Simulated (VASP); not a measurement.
# BeCd3S4 (I-42m) in VASP: single point with PBE

Aim: the single point of BeCd3S4 with PBE.

Everything below comes from runs of VASP 6.6.1. Logs are shortened: lines on timing, memory, paths and dates and some standing lists are left out, and cuts for length are marked.

### Step 1. The cell of the first run

It takes space group I-42m (No. 121, tetragonal). The conventional cell has a = 5.639 Å, b = 5.639 Å, c = 11.251 Å, α = 90.00°, β = 90.00°, γ = 90.00°. Within 2.8 Å of Be (site symmetry -42m) lie 4 S at 2.14 Å. Cd (site symmetry -42m) has 4 S at 2.57 Å within 3.4 Å. Within 3.4 Å of Cd (site symmetry -4) lie 4 S at 2.55 Å. S (site symmetry m) has 1 Be at 2.14 Å and 3 Cd at 2.55 to 2.57 Å within 2.8 Å.

### Step 2. Single point, PBE

The input, INCAR:

```
PREC = Accurate
ENCUT = 600
EDIFF = 1E-6
ISMEAR = 0
SIGMA = 0.15
LREAL = False
LASPH = True
NELM = 120
ALGO = Normal
ISIF = 2
LWAVE = False
LCHARG = False
GGA = PE
NBANDS = 41
GGA_COMPAT = False
```

The input, KPOINTS:

```
regular mesh
0
Gamma
  3 3 3
```

The input, POSCAR:

```
BeCd3S4
1.0
   -2.8197283778      2.8197283778      5.6257439844
    2.8197283778     -2.8197283778      5.6257439844
    2.8197283778      2.8197283778     -5.6257439844
Be Cd S
1 3 4
Direct
    0.0000000000      0.0000000000      0.0000000000
    0.5000000000      0.5000000000      0.0000000000
    0.2500000000      0.7500000000      0.5000000000
    0.7500000000      0.2500000000      0.5000000000
    0.3287863907      0.8925484666      0.0000000000
    0.1074515334      0.1074515334      0.4362379240
    0.6712136093      0.6712136093      0.5637620760
    0.8925484666      0.3287863907      0.0000000000
```

Potentials or basis: VASP PAW PBE potentials, release 64 (Be, Cd, S).

Run with:

```bash
$ cat potpaw_PBE.64/Be/POTCAR potpaw_PBE.64/Cd/POTCAR potpaw_PBE.64/S/POTCAR > POTCAR
$ mpirun -np 1 vasp_std > vasp.out
```

OUTCAR:

```text
PREC = Accurate
   ENCUT = 600
   EDIFF = 1E-6
   ISMEAR = 0
   LREAL = False
   LASPH = True
   NELM = 120
   ISIF = 2
   GGA = PE

 ion  position               nearest neighbor table
   1  0.000  0.000  0.000-   6 2.14   5 2.14   8 2.14   7 2.14
   2  0.500  0.500  0.000-   5 2.57   8 2.57   6 2.57   7 2.57
   3  0.250  0.750  0.500-   7 2.55   5 2.55   8 2.55   6 2.55
   4  0.750  0.250  0.500-   7 2.55   8 2.55   5 2.55   6 2.55
   5  0.329  0.893  0.000-   1 2.14   4 2.55   3 2.55   2 2.57
   6  0.107  0.107  0.436-   1 2.14   3 2.55   4 2.55   2 2.57
   7  0.671  0.671  0.564-   1 2.14   3 2.55   4 2.55   2 2.57
   8  0.893  0.329  0.000-   1 2.14   3 2.55   4 2.55   2 2.57

  LATTYP: Found a body centered tetragonal cell.
 ALAT       =     5.6394567556
 C/A-ratio  =     1.9951368468

  Lattice vectors:

 A1 = (  -2.8197283778,   2.8197283778,   5.6257439844)
 A2 = (   2.8197283778,  -2.8197283778,   5.6257439844)
 A3 = (   2.8197283778,   2.8197283778,  -5.6257439844)

Analysis of symmetry for initial positions (statically):
=====================================================================
 Subroutine PRICEL returns:
 Original cell was already a primitive cell.

 Routine SETGRP: Setting up the symmetry group for a
 body centered tetragonal supercell.

 Subroutine GETGRP returns: Found  8 space group operations
 (whereof  8 operations were pure point group operations)
 out of a pool of 16 trial point group operations.

The static configuration has the point symmetry D_2d.

Analysis of symmetry for dynamics (positions and initial velocities):
=====================================================================
 Subroutine PRICEL returns:
 Original cell was already a primitive cell.

 Routine SETGRP: Setting up the symmetry group for a
 body centered tetragonal supercell.

 Subroutine GETGRP returns: Found  8 space group operations
 (whereof  8 operations were pure point group operations)
 out of a pool of 16 trial point group operations.

The dynamic configuration has the point symmetry D_2d.

 Subroutine INISYM returns: Found  8 space group operations
 (whereof  8 operations are pure point group operations),
 and found     1 'primitive' translations

----------------------------------------------------------------------------------------

                                     Primitive cell

  volume of cell :     178.9182

  direct lattice vectors                    reciprocal lattice vectors
    -2.819728378  2.819728378  5.625743984     0.000000000  0.177322044  0.088877134
     2.819728378 -2.819728378  5.625743984     0.177322044  0.000000000  0.088877134
     2.819728378  2.819728378 -5.625743984     0.177322044  0.177322044  0.000000000

  length of vectors
     6.895703853  6.895703853  6.895703853     0.198348815  0.198348815  0.250771240

  position of ions in fractional coordinates (direct lattice)
     0.000000000  0.000000000  0.000000000
     0.500000000  0.500000000  0.000000000
     0.250000000  0.750000000  0.500000000
     0.750000000  0.250000000  0.500000000
     0.328786391  0.892548467  0.000000000
     0.107451533  0.107451533  0.436237924
     0.671213609  0.671213609  0.563762076
     0.892548467  0.328786391  0.000000000

  ion indices of the primitive-cell ions
   primitive index   ion index
                 1           1
                 2           2
                 3           3
                 4           4
                 5           5
                 6           6
                 7           7
                 8           8

----------------------------------------------------------------------------------------

 KPOINTS: regular mesh

Automatic generation of k-mesh.
 Grid dimensions read from file:
 generate k-points for:    3    3    3

 Generating k-lattice:

  Cartesian coordinates                     Fractional coordinates (reciprocal lattice)
     0.000000000  0.059107348  0.029625711     0.333333333 -0.000000000  0.000000000
     0.059107348  0.000000000  0.029625711    -0.000000000  0.333333333  0.000000000
     0.059107348  0.059107348  0.000000000     0.000000000  0.000000000  0.333333333

  Length of vectors
     0.066116272  0.066116272  0.083590413

  Shift w.r.t. Gamma in fractional coordinates (k-lattice)
     0.000000000  0.000000000  0.000000000

 Subroutine IBZKPT returns following result:
 ===========================================

 Found      6 irreducible k-points:

 Following reciprocal coordinates:
            Coordinates               Weight
  0.000000  0.000000  0.000000      1.000000
  0.333333 -0.000000  0.000000      8.000000
  0.333333  0.333333  0.000000      8.000000
 -0.333333  0.333333  0.000000      4.000000
 -0.333333  0.333333  0.333333      4.000000
 -0.333333 -0.333333  0.333333      2.000000
   k-points           NKPTS =      6   k-points in BZ     NKDIM =      6   number of bands    NBANDS=     41
   number of dos      NEDOS =    301   number of ions     NIONS =      8
   total plane-waves  NPLWV = 175616
   dimension x,y,z NGX =    56 NGY =   56 NGZ =   56
   dimension x,y,z NGXF=   112 NGYF=  112 NGZF=  112
   ions per type =               1   3   4
   NGX,Y,Z   is equivalent  to a cutoff of  13.50, 13.50, 13.50 a.u.
   NGXF,Y,Z  is equivalent  to a cutoff of  27.00, 27.00, 27.00 a.u.
 SYSTEM =  unknown system
   PREC   = accura    normal or accurate (medium, high low for compatibility)
   ISTART =      0    job   : 0-new  1-cont  2-samecut
   ICHARG =      2    charge: 1-file 2-atom 10-const
   ISPIN  =      1    spin polarized calculation?
   LNONCOLLINEAR =      F non collinear calculations
   LSORBIT =      F    spin-orbit coupling
   LASPH  =      T    aspherical Exc in radial PAW
   ENCUT  =  600.0 eV  44.10 Ry    6.64 a.u.  13.77 13.77 13.77*2*pi/ulx,y,z
   NELM   =    120;   NELMIN=  2; NELMDL= -5     # of ELM steps
   EDIFF  = 0.1E-05   stopping-criterion for ELM
   LREAL  =      F    real-space projection
   EDIFFG = 0.1E-04   stopping-criterion for IOM
   NSW    =      0    number of steps for IOM
   IBRION =     -1    ionic relax: 0-MD 1-quasi-New 2-CG
   NFREE  =      0    steps in history (QN), initial steepest desc. (CG)
   ISIF   =      2    stress and relaxation
   ISYM   =      2    0-nonsym 1-usesym 2-fastsym
   POTIM  = 0.5000    time-step for ionic-motion
   TEBEG  =    0.0;   TEEND  =   0.0 temperature during run
   PSTRESS=    0.0 pullay stress
   NELECT =      62.0000    total number of electrons
   NUPDOWN=      -1.0000    fix difference up-down
   EMIN   =  10.00;   EMAX   =-10.00  energy-range for DOS
   EFERMI =   0.00;   METHOD = LEGACY
   ISMEAR =     0;   SIGMA  =   0.15  broadening in eV -4-tet -1-fermi 0-gaus
   EFERMI_NEDOS =   21; number of points for ismear=-14 and -15
   IALGO  =     38    algorithm
   IMIX   =      4    mixing-type and parameters
     AMIX     =   0.40;   BMIX     =  1.00
     AMIX_MAG =   1.60;   BMIX_MAG =  1.00
  volume/ion in A,a.u.               =      22.36       150.92
  Fermi-wavevector in a.u.,A,eV,Ry     =   1.149884  2.172965 17.990064  1.322232
  Thomas-Fermi vector in A             =   2.286551
   LORBIT       =      0    0 simple, 1 ext, 2 COOP (PROOUT), +10 PAW based schemes
   GGA     = PE    functional components
   LHFCALC =     F    Hartree Fock is set to
   AEXX    =    0.0000 exact exchange contribution
   IVDW    =     0    specifies the selected vdW correction
   LEPSILON=     F    determine dielectric tensor
   LRPA    =     F    only Hartree local field effects (RPA)
 non-spin polarized calculation
 Gauss-broadening in eV      SIGMA  =   0.15
  energy-cutoff  :      600.00
  volume of cell :      178.92
 maximum number of plane-waves:      5986
   NGX = 27   NGY = 27   NGZ = 27

 number of electron      61.9999996 magnetization

 Free energy of the ion-electron system (eV)
  ---------------------------------------------------
  ext. energy  EPLUGINS =         0.00000000
  ---------------------------------------------------
  free energy    TOTEN  =       -28.17739592 eV

  energy without entropy =      -28.17739592  energy(sigma->0) =      -28.17739592

 E-fermi :   2.3773     XC(G=0):  -9.2548

 val. band max:        1.6690447732   @ k =   0.0000   0.0000   0.0000
 cond. band min:       3.3104116613   @ k =   0.0000   0.0000   0.0000
 fundamental gap:      1.6413668880
 Fermi energy:         2.3773479855

 k-point     1 :       0.0000    0.0000    0.0000
  band No.  band energies     occupation
      1     -10.8317      2.00000
      2      -9.9371      2.00000
      3      -9.9129      2.00000
      4      -9.9129      2.00000
      5      -5.9244      2.00000
      6      -5.8806      2.00000
[... 33 lines left out ...]
     40       8.0392      0.00000
     41       8.7569      0.00000

 k-point     2 :       0.3333   -0.0000    0.0000
  band No.  band energies     occupation
      1     -10.6238      2.00000
      2     -10.0707      2.00000
      3      -9.9670      2.00000
      4      -9.9520      2.00000
      5      -5.8970      2.00000
      6      -5.8654      2.00000
[... 33 lines left out ...]
     40       8.8083      0.00000
     41       8.9855      0.00000

 k-point     3 :       0.3333    0.3333    0.0000
  band No.  band energies     occupation
      1     -10.4652      2.00000
      2     -10.0859      2.00000
      3     -10.0313      2.00000
      4     -10.0230      2.00000
      5      -5.8553      2.00000
      6      -5.8255      2.00000
[... 33 lines left out ...]
     40       8.6073      0.00000
     41       9.2713      0.00000

 k-point     4 :      -0.3333    0.3333    0.0000
  band No.  band energies     occupation
      1     -10.5297      2.00000
      2     -10.0810      2.00000
      3     -10.0206      2.00000
      4      -9.9713      2.00000
      5      -5.8754      2.00000
      6      -5.8458      2.00000
[... 33 lines left out ...]
     40       8.3795      0.00000
     41       8.8191      0.00000

 k-point     5 :      -0.3333    0.3333    0.3333
  band No.  band energies     occupation
      1     -10.4962      2.00000
      2     -10.1301      2.00000
      3     -10.0764      2.00000
      4      -9.9173      2.00000
      5      -5.8535      2.00000
      6      -5.8225      2.00000
[... 33 lines left out ...]
     40       8.4961      0.00000
     41       8.5916      0.00000

 k-point     6 :      -0.3333   -0.3333    0.3333
  band No.  band energies     occupation
      1     -10.6706      2.00000
      2     -10.1169      2.00000
      3      -9.9105      2.00000
      4      -9.9105      2.00000
      5      -5.8931      2.00000
      6      -5.8330      2.00000
[... 33 lines left out ...]
     40       8.8726      0.00000
     41       8.8726      0.00000

------------------------ aborting loop because EDIFF is reached ----------------------------------------

  FORCE on cell =-STRESS in cart. coord.  units (eV):
  Direction    XX          YY          ZZ          XY          YZ          ZX
  --------------------------------------------------------------------------------------
  -------------------------------------------------------------------------------------
  Total        0.7659345      0.7659345      0.4151991      0.0000000      0.0000000      0.0000000
  in kB        6.8587932      6.8587932      3.7180267      0.0000000      0.0000000      0.0000000
  external PRESSURE =       5.8118710 kB  Pullay stress =       0.0000000 kB

 VOLUME and BASIS-vectors are now :
 -----------------------------------------------------------------------------
  energy-cutoff  :      600.00
  volume of cell :      178.92
      direct lattice vectors                 reciprocal lattice vectors
    -2.819728378  2.819728378  5.625743984     0.000000000  0.177322044  0.088877134
     2.819728378 -2.819728378  5.625743984     0.177322044  0.000000000  0.088877134
     2.819728378  2.819728378 -5.625743984     0.177322044  0.177322044  0.000000000

 POSITION                                       TOTAL-FORCE (eV/Angst)
 -----------------------------------------------------------------------------------
      0.00000      0.00000      0.00000         0.000000      0.000000     -0.000000
      0.00000      0.00000      5.62574         0.000000      0.000000     -0.000000
      2.81973      0.00000      2.81287         0.000000      0.000000     -0.000000
      0.00000      2.81973      2.81287        -0.000000      0.000000     -0.000000
      1.58966     -1.58966      6.87092         0.046712     -0.046712      0.008658
      1.23007      1.23007     -1.24517        -0.046712     -0.046712     -0.008658
      1.58966      1.58966      4.38057         0.046712      0.046712     -0.008658
     -1.58966      1.58966      6.87092        -0.046712      0.046712      0.008658
 -----------------------------------------------------------------------------------
    total drift:                                0.000000      0.000000      0.000000

  FREE ENERGIE OF THE ION-ELECTRON SYSTEM (eV)
  ---------------------------------------------------
  free  energy   TOTEN  =       -28.1773959183 eV

  energy  without entropy=      -28.1773959183  energy(sigma->0) =      -28.17739592
```

Run time: 89 s. Hardware: 1 thread of Intel Xeon 8481C, shared host; peak memory 0.44 GiB.

What came out:

| Quantity | Value |
| --- | --- |
| Free energy | -28.1774 eV |
| Pressure | 0.6 GPa |
| Largest force | 0.067 eV/Å |
| Band gap on the k mesh | 1.64 eV |

Forces in eV/Å, atoms in the order of the input:
```
Be   0.000  0.000  0.000
Cd   0.000  0.000  0.000
Cd   0.000  0.000  0.000
Cd   0.000  0.000  0.000
S    0.047 -0.047  0.009
S   -0.047 -0.047 -0.009
S    0.047  0.047 -0.009
S   -0.047  0.047  0.009
```

Stress tensor (GPa, compression positive):
```
0.69 0.00 0.00
0.00 0.69 0.00
0.00 0.00 0.37
```
